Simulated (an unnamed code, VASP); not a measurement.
**Mn3RhPb: VASP beside the unnamed code**

The input INCAR:

```
ALGO = Normal
EDIFF = 1E-6
ENCUT = 500
GGA = PE
GGA_COMPAT = F
ISIF = 2
ISMEAR = 1
LASPH = T
LCHARG = T
LELF = T
LREAL = F
LVHAR = T
LWAVE = F
NBANDS = 42
NELM = 120
PREC = Accurate
SIGMA = 0.0214
```

KPOINTS

```
k-points
0
Gamma
  4 4 4
```

File POSCAR:

```
Mn3RhPb
1.0
    4.4398360000      0.0000000000      0.0000000000
    0.0000000000      4.4398360000      0.0000000000
    0.0000000000      0.0000000000      4.4398360000
Pb Rh Mn
1 1 3
Direct
    0.0000000000      0.0000000000      0.0000000000
    0.5000000000      0.5000000000      0.5000000000
    0.0000000000      0.5000000000      0.5000000000
    0.5000000000      0.0000000000      0.5000000000
    0.5000000000      0.5000000000      0.0000000000
```

Input for the unnamed code:

```yaml
crystal:
  lattice:
    - [4.439836, 0.0, 0.0]
    - [0.0, 4.439836, 0.0]
    - [0.0, 0.0, 4.439836]
  atoms:
    - { symbol: Pb, position: [0.0, 0.0, 0.0] }
    - { symbol: Rh, position: [0.5, 0.5, 0.5] }
    - { symbol: Mn, position: [0.0, 0.5, 0.5] }
    - { symbol: Mn, position: [0.5, 0.0, 0.5] }
    - { symbol: Mn, position: [0.5, 0.5, 0.0] }
  symmetry: { tolerance: 0.0003 }
kpoints:
  mp_grid: { grid: [4, 4, 4], shift: [0, 0, 0] }
magnetization:
  spin_polarized: false
scf:
  occupations: { method: methfessel_paxton, width: 0.0214 }
hamiltonian:
  pseudopotentials: { kind: paw }
  xc: pbe
basis:
  ecutwfc: 420
output:
  forces: true
  stress: true
  eigenvalues: true
```

Alike in both runs: task single point; functional PBE; k mesh 4 × 4 × 4; occupations methfessel-paxton of order 1, width 0.0214 eV; no spin polarisation.

|  | VASP | unnamed code |
| --- | --- | --- |
| version | VASP 6.6.1 | unnamed code |
| potentials or method | VASP PAW PBE potentials, release 64 (Pb_d, Rh_pv, Mn_pv), cutoff 500 eV | PAW plane waves |
| valence electrons in the cell | 68 | 76 |

VASP gave:

| Item | Value |
| --- | --- |
| gap on the k mesh at the Fermi level (eV) | none |
| pressure (GPa) | 3.9 |

Which values does the unnamed code return?

gap on the k mesh at the Fermi level (eV): none; pressure (GPa): 3.6.

A gap of «none» marks a metal or a gap that the smearing closes. VASP's potentials hold 68 valence electrons a cell and the unnamed code's 76, so a difference there can come from the potentials and not from the codes.

Spin-orbit coupling is off throughout.

Cost of the runs:

- unnamed code: 2.9 s of wall time on 1 thread of an Arm Neoverse V1, started by `dft run input.yaml --threads 1 --pin off --max-ram 2560MiB --backend cpu --events-out ev --progress --plain --runs-dir out`.

Each time is that of a single run on a shared host, so it is rough. A time includes anything else that the run computed. The unnamed code was a development build. These times show the scale of the cost.
